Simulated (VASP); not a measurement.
# Ag3Os (P6/mmm) in VASP: further runs

Ag3Os is run at these levels: PBE; tasks: single point.

All numbers are computed with VASP 6.6.1; they aren't measurements. Logs are shortened: lines on timing, memory, paths and dates and some standing lists are left out, and cuts for length are marked.

## Step 1: The cell of the first run

It takes space group P6/mmm (No. 191, hexagonal). The conventional cell has a = 5.622 Å, b = 5.622 Å, c = 2.610 Å, α = 90.00°, β = 90.00°, γ = 120.00°. Ag (site symmetry mmm) has 6 Ag at 2.61 to 2.81 Å and 2 Os at 2.81 Å within 3.4 Å. Within 3.4 Å of Os (site symmetry 6/mmm) lie 2 Os at 2.61 Å and 6 Ag at 2.81 Å.

The cell was generated, and may not be a known phase.

## Step 2: Single point, PBE

File INCAR:

```
SYSTEM = Ag3Os
ALGO = Normal ; EDIFF = 1E-6
ENCUT = 600 ; GGA = PE
GGA_COMPAT = .FALSE. ; ISIF = 2
ISMEAR = 0 ; LASPH = .TRUE.
LCHARG = .FALSE. ; LREAL = .FALSE.
LWAVE = .FALSE. ; NBANDS = 28
NELM = 120 ; PREC = Accurate
SIGMA = 0.2
```

File KPOINTS:

```
k-points
0
G
  5 5 5
  0 0 0
```

File POSCAR:

```
Ag3Os
1.0
    5.6222046358      0.0000000000      0.0000000000
   -2.8111023179      4.8689720399      0.0000000000
    0.0000000000      0.0000000000      2.6102548959
Ag Os
3 1
Direct
    0.5000000000      0.0000000000      0.5000000000
    0.0000000000      0.5000000000      0.5000000000
    0.5000000000      0.5000000000      0.5000000000
    0.0000000000      0.0000000000      0.5000000000
```

Potentials or basis: VASP PAW PBE potentials, release 64 (Ag, Os).

The run is started by

```
$ cat potpaw_PBE.64/Ag/POTCAR potpaw_PBE.64/Os/POTCAR > POTCAR
$ mpirun -np 1 vasp_std > vasp.out
```

OUTCAR:

```text
SYSTEM = Ag3Os
   EDIFF = 1E-6
   ENCUT = 600
   GGA = PE
   ISIF = 2
   ISMEAR = 0
   LASPH = .TRUE.
   LREAL = .FALSE.
   NELM = 120
   PREC = Accurate

 ion  position               nearest neighbor table
   1  0.500  0.000  0.500-   4 2.81   4 2.81   2 2.81   3 2.81   3 2.81   2 2.81
   2  0.000  0.500  0.500-   3 2.81   3 2.81   4 2.81   4 2.81   1 2.81   1 2.81
   3  0.500  0.500  0.500-   2 2.81   2 2.81   4 2.81   1 2.81   1 2.81   4 2.81
   4  0.000  0.000  0.500-   1 2.81   1 2.81   3 2.81   2 2.81   2 2.81   3 2.81

  LATTYP: Found a hexagonal cell.
 ALAT       =     5.6222046358
 C/A-ratio  =     0.4642760385

  Lattice vectors:

 A1 = (   5.6222046358,   0.0000000000,   0.0000000000)
 A2 = (  -2.8111023179,   4.8689720399,   0.0000000000)
 A3 = (   0.0000000000,   0.0000000000,   2.6102548959)

Analysis of symmetry for initial positions (statically):
=====================================================================
 Subroutine PRICEL returns:
 Original cell was already a primitive cell.

 Routine SETGRP: Setting up the symmetry group for a
 hexagonal supercell.

 Subroutine GETGRP returns: Found 24 space group operations
 (whereof 24 operations were pure point group operations)
 out of a pool of 24 trial point group operations.

The static configuration has the point symmetry D_6h.

Analysis of symmetry for dynamics (positions and initial velocities):
=====================================================================
 Subroutine PRICEL returns:
 Original cell was already a primitive cell.

 Routine SETGRP: Setting up the symmetry group for a
 hexagonal supercell.

 Subroutine GETGRP returns: Found 24 space group operations
 (whereof 24 operations were pure point group operations)
 out of a pool of 24 trial point group operations.

The dynamic configuration has the point symmetry D_6h.

 Subroutine INISYM returns: Found 24 space group operations
 (whereof 24 operations are pure point group operations),
 and found     1 'primitive' translations

----------------------------------------------------------------------------------------

                                     Primitive cell

  volume of cell :      71.4540

  direct lattice vectors                    reciprocal lattice vectors
     5.622204636  0.000000000  0.000000000     0.177866169  0.102691081  0.000000000
    -2.811102318  4.868972040  0.000000000     0.000000000  0.205382161  0.000000000
     0.000000000  0.000000000  2.610254896     0.000000000  0.000000000  0.383104348

  length of vectors
     5.622204636  5.622204636  2.610254896     0.205382161  0.205382161  0.383104348

  position of ions in fractional coordinates (direct lattice)
     0.500000000  0.000000000  0.500000000
     1.000000000  0.500000000  0.500000000
     0.500000000  0.500000000  0.500000000
     0.000000000  0.000000000  0.500000000

  ion indices of the primitive-cell ions
   primitive index   ion index
                 1           1
                 2           2
                 3           3
                 4           4

----------------------------------------------------------------------------------------

 KPOINTS: k-points

Automatic generation of k-mesh.
 Grid dimensions read from file:
 generate k-points for:    5    5    5

 Generating k-lattice:

  Cartesian coordinates                     Fractional coordinates (reciprocal lattice)
     0.035573234  0.020538216  0.000000000     0.200000000  0.000000000  0.000000000
     0.000000000  0.041076432  0.000000000     0.000000000  0.200000000  0.000000000
     0.000000000  0.000000000  0.076620870     0.000000000  0.000000000  0.200000000

  Length of vectors
     0.041076432  0.041076432  0.076620870

  Shift w.r.t. Gamma in fractional coordinates (k-lattice)
     0.000000000  0.000000000  0.000000000

 Subroutine IBZKPT returns following result:
 ===========================================

 Found     15 irreducible k-points:

 Following reciprocal coordinates:
            Coordinates               Weight
  0.000000  0.000000  0.000000      1.000000
  0.200000 -0.000000  0.000000      6.000000
  0.400000 -0.000000  0.000000      6.000000
  0.200000  0.200000  0.000000      6.000000
  0.400000  0.200000  0.000000      6.000000
  0.000000  0.000000  0.200000      2.000000
  0.200000 -0.000000  0.200000     12.000000
  0.400000 -0.000000  0.200000     12.000000
  0.200000  0.200000  0.200000     12.000000
  0.400000  0.200000  0.200000     12.000000
  0.000000  0.000000  0.400000      2.000000
  0.200000 -0.000000  0.400000     12.000000
  0.400000 -0.000000  0.400000     12.000000
  0.200000  0.200000  0.400000     12.000000
  0.400000  0.200000  0.400000     12.000000
   k-points           NKPTS =     15   k-points in BZ     NKDIM =     15   number of bands    NBANDS=     28
   number of dos      NEDOS =    301   number of ions     NIONS =      4
   total plane-waves  NPLWV =  55296
   dimension x,y,z NGX =    48 NGY =   48 NGZ =   24
   dimension x,y,z NGXF=    96 NGYF=   96 NGZF=   48
   ions per type =               3   1
   NGX,Y,Z   is equivalent  to a cutoff of  14.19, 14.19, 15.29 a.u.
   NGXF,Y,Z  is equivalent  to a cutoff of  28.39, 28.39, 30.57 a.u.
 SYSTEM =  Ag3Os
   PREC   = accura    normal or accurate (medium, high low for compatibility)
   ISTART =      0    job   : 0-new  1-cont  2-samecut
   ICHARG =      2    charge: 1-file 2-atom 10-const
   ISPIN  =      1    spin polarized calculation?
   LNONCOLLINEAR =      F non collinear calculations
   LSORBIT =      F    spin-orbit coupling
   LASPH  =      T    aspherical Exc in radial PAW
   ENCUT  =  600.0 eV  44.10 Ry    6.64 a.u.  11.23 11.23  5.21*2*pi/ulx,y,z
   NELM   =    120;   NELMIN=  2; NELMDL= -5     # of ELM steps
   EDIFF  = 0.1E-05   stopping-criterion for ELM
   LREAL  =      F    real-space projection
   EDIFFG = 0.1E-04   stopping-criterion for IOM
   NSW    =      0    number of steps for IOM
   IBRION =     -1    ionic relax: 0-MD 1-quasi-New 2-CG
   NFREE  =      0    steps in history (QN), initial steepest desc. (CG)
   ISIF   =      2    stress and relaxation
   ISYM   =      2    0-nonsym 1-usesym 2-fastsym
   POTIM  = 0.5000    time-step for ionic-motion
   TEBEG  =    0.0;   TEEND  =   0.0 temperature during run
   PSTRESS=    0.0 pullay stress
   NELECT =      41.0000    total number of electrons
   NUPDOWN=      -1.0000    fix difference up-down
   EMIN   =  10.00;   EMAX   =-10.00  energy-range for DOS
   EFERMI =   0.00;   METHOD = LEGACY
   ISMEAR =     0;   SIGMA  =   0.20  broadening in eV -4-tet -1-fermi 0-gaus
   EFERMI_NEDOS =   21; number of points for ismear=-14 and -15
   IALGO  =     38    algorithm
   IMIX   =      4    mixing-type and parameters
     AMIX     =   0.40;   BMIX     =  1.00
     AMIX_MAG =   1.60;   BMIX_MAG =  1.00
  volume/ion in A,a.u.               =      17.86       120.55
  Fermi-wavevector in a.u.,A,eV,Ry     =   1.360381  2.570747 25.179431  1.850636
  Thomas-Fermi vector in A             =   2.487048
   LORBIT       =      0    0 simple, 1 ext, 2 COOP (PROOUT), +10 PAW based schemes
   GGA     = PE    functional components
   LHFCALC =     F    Hartree Fock is set to
   AEXX    =    0.0000 exact exchange contribution
   IVDW    =     0    specifies the selected vdW correction
   LEPSILON=     F    determine dielectric tensor
   LRPA    =     F    only Hartree local field effects (RPA)
 non-spin polarized calculation
 Gauss-broadening in eV      SIGMA  =   0.20
  energy-cutoff  :      600.00
  volume of cell :       71.45
 maximum number of plane-waves:      2423
 NGX is ok and might be reduce to    48

 number of electron      41.0000007 magnetization

 Free energy of the ion-electron system (eV)
  ---------------------------------------------------
  ext. energy  EPLUGINS =         0.00000000
  ---------------------------------------------------
  free energy    TOTEN  =       -16.40893941 eV

  energy without entropy =      -16.35753328  energy(sigma->0) =      -16.38323634

 E-fermi :   7.1236     XC(G=0): -12.0619

 val. band max:        7.1130916888   @ k =   0.4000   0.2000   0.2000
 cond. band min:       7.2032458683   @ k =   0.2000  -0.0000   0.0000
 fundamental gap:      0.0901541795
 Fermi energy:         7.1236254469

 k-point     1 :       0.0000    0.0000    0.0000
  band No.  band energies     occupation
      1      -0.4163      2.00000
      2       0.9154      2.00000
      3       1.0013      2.00000
      4       1.2356      2.00000
      5       1.2356      2.00000
      6       1.4694      2.00000
[... 20 lines left out ...]
     27      11.7237      0.00000
     28      19.1027      0.00000

 k-point     2 :       0.2000   -0.0000    0.0000
  band No.  band energies     occupation
      1      -0.1227      2.00000
      2       1.0502      2.00000
      3       1.0820      2.00000
      4       1.3516      2.00000
      5       1.4092      2.00000
      6       1.4414      2.00000
[... 20 lines left out ...]
     27      13.2639      0.00000
     28      18.2039      0.00000

 k-point     3 :       0.4000   -0.0000    0.0000
  band No.  band energies     occupation
      1       0.5783      2.00000
      2       1.1304      2.00000
      3       1.2910      2.00000
      4       1.3436      2.00000
      5       1.4441      2.00000
      6       1.8146      2.00000
[... 20 lines left out ...]
     27      15.6626      0.00000
     28      16.4175      0.00000

 k-point     4 :       0.2000    0.2000    0.0000
  band No.  band energies     occupation
      1       0.3944      2.00000
      2       1.1509      2.00000
      3       1.3271      2.00000
      4       1.3570      2.00000
      5       1.4413      2.00000
      6       1.6094      2.00000
[... 299 lines left out ...]
     27      14.6995      0.00000
     28      15.6437      0.00000

 k-point    14 :       0.2000    0.2000    0.4000
  band No.  band energies     occupation
      1       1.4255      2.00000
      2       1.5873      2.00000
      3       1.7278      2.00000
      4       1.9715      2.00000
      5       2.1319      2.00000
      6       2.1820      2.00000
[... 20 lines left out ...]
     27      13.7146      0.00000
     28      15.0601      0.00000

 k-point    15 :       0.4000    0.2000    0.4000
  band No.  band energies     occupation
      1       1.5906      2.00000
      2       1.7913      2.00000
      3       1.9276      2.00000
      4       2.0133      2.00000
      5       2.2134      2.00000
      6       2.3782      2.00000
[... 20 lines left out ...]
     27      14.8311      0.00000
     28      15.7071      0.00000

------------------------ aborting loop because EDIFF is reached ----------------------------------------

  FORCE on cell =-STRESS in cart. coord.  units (eV):
  Direction    XX          YY          ZZ          XY          YZ          ZX
  --------------------------------------------------------------------------------------
  -------------------------------------------------------------------------------------
  Total        0.1334931      0.1334931     -0.0917107      0.0000000      0.0000000      0.0000000
  in kB        2.9932476      2.9932476     -2.0563822      0.0000000      0.0000000      0.0000000
  external PRESSURE =       1.3100377 kB  Pullay stress =       0.0000000 kB

 VOLUME and BASIS-vectors are now :
 -----------------------------------------------------------------------------
  energy-cutoff  :      600.00
  volume of cell :       71.45
      direct lattice vectors                 reciprocal lattice vectors
     5.622204636  0.000000000  0.000000000     0.177866169  0.102691081  0.000000000
    -2.811102318  4.868972040  0.000000000     0.000000000  0.205382161  0.000000000
     0.000000000  0.000000000  2.610254896     0.000000000  0.000000000  0.383104348

 POSITION                                       TOTAL-FORCE (eV/Angst)
 -----------------------------------------------------------------------------------
      2.81110      0.00000      1.30513        -0.000000      0.000000      0.000000
     -1.40555      2.43449      1.30513         0.000000      0.000000      0.000000
      1.40555      2.43449      1.30513         0.000000      0.000000      0.000000
      0.00000      0.00000      1.30513         0.000000      0.000000      0.000000
 -----------------------------------------------------------------------------------
    total drift:                               -0.000000      0.000000     -0.000000

  FREE ENERGIE OF THE ION-ELECTRON SYSTEM (eV)
  ---------------------------------------------------
  free  energy   TOTEN  =       -16.4089394088 eV

  energy  without entropy=      -16.3575332761  energy(sigma->0) =      -16.38323634
```

It took 31 s on 1 thread of Intel Xeon 8481C, shared host; peak memory 0.23 GiB.

Results:

```
Free energy            : -16.4089 eV
Pressure               : 0.1 GPa
Band gap on the k mesh : zero (an odd number of electrons rules out a gap without spin polarisation)
```

Levels at points of the mesh, in eV from the Fermi level:
| k point | band 19 | band 20 | band 21 | band 22 | band 23 | band 24 |
| --- | --- | --- | --- | --- | --- | --- |
| (0.00, 0.00, 0.00) | -0.43 | -0.22 | -0.02 | -0.02 | 1.41 | 1.41 |

Caveat: the k points lie up to 0.48 Å⁻¹ apart, too coarse for converged energies and pressures of a metal; spin-orbit coupling is left out, which moves the levels of the heavy elements.

## Step 3: Single point, PBE

This run uses another cell than the first one, of 16.86 Å³/atom.

File INCAR:

```
SYSTEM = Ag3Os
ALGO = Normal ; EDIFF = 1E-6
ENCUT = 600 ; GGA = PE
GGA_COMPAT = .False. ; ISIF = 2
ISMEAR = 0 ; LASPH = .True.
LCHARG = .False. ; LREAL = .False.
LWAVE = .False. ; NBANDS = 28
NELM = 120 ; PREC = Accurate
SIGMA = 0.2
```

File KPOINTS:

```
k-points
0
Gamma
  5 5 5
  0 0 0
```

File POSCAR:

```
Ag3Os
1.0
    5.4540956034      0.0000000000      0.0000000000
   -2.7270478017      4.7233853473      0.0000000000
    0.0000000000      0.0000000000      2.6172578012
Ag Os
3 1
Direct
    0.5000000000      0.0000000000      0.7907401541
    0.0000000000      0.5000000000      0.7907401541
    0.5000000000      0.5000000000      0.7907401541
    0.0000000000      0.0000000000      0.2907616877
```

Potentials or basis: VASP PAW PBE potentials, release 64 (Ag, Os).

The run is started by

```
$ cat potpaw_PBE.64/Ag/POTCAR potpaw_PBE.64/Os/POTCAR > POTCAR
$ mpirun -np 1 vasp_std > vasp.out
```

It took 34 s on 1 thread of Intel Xeon 8481C, shared host; peak memory 0.23 GiB.

The run converged. Its results:

```yaml
Free_energy: -17.0759 eV
Pressure: -0.1 GPa
Band_gap_on_the_k_mesh: zero (an odd number of electrons rules out a gap without spin polarisation)
```

Stress tensor (GPa, compression positive):
```
 0.07  0.00  0.00
 0.00  0.07  0.00
 0.00  0.00 -0.32
```

Levels at points of the mesh, in eV from the Fermi level:
| k point | band 17 | band 18 | band 19 | band 20 | band 21 | band 22 | band 23 | band 24 | band 25 | band 26 |
| --- | --- | --- | --- | --- | --- | --- | --- | --- | --- | --- |
| (0.00, 0.00, 0.00) | -2.46 | -0.73 | -0.73 | -0.36 | -0.27 | -0.27 | 1.00 | 1.00 | 3.95 | 4.98 |

Caveat: the k points lie up to 0.48 Å⁻¹ apart, too coarse for converged energies and pressures of a metal; spin-orbit coupling is left out, which moves the levels of the heavy elements.

The gap in the log of VASP goes by the Fermi energy; the results here count the filled bands.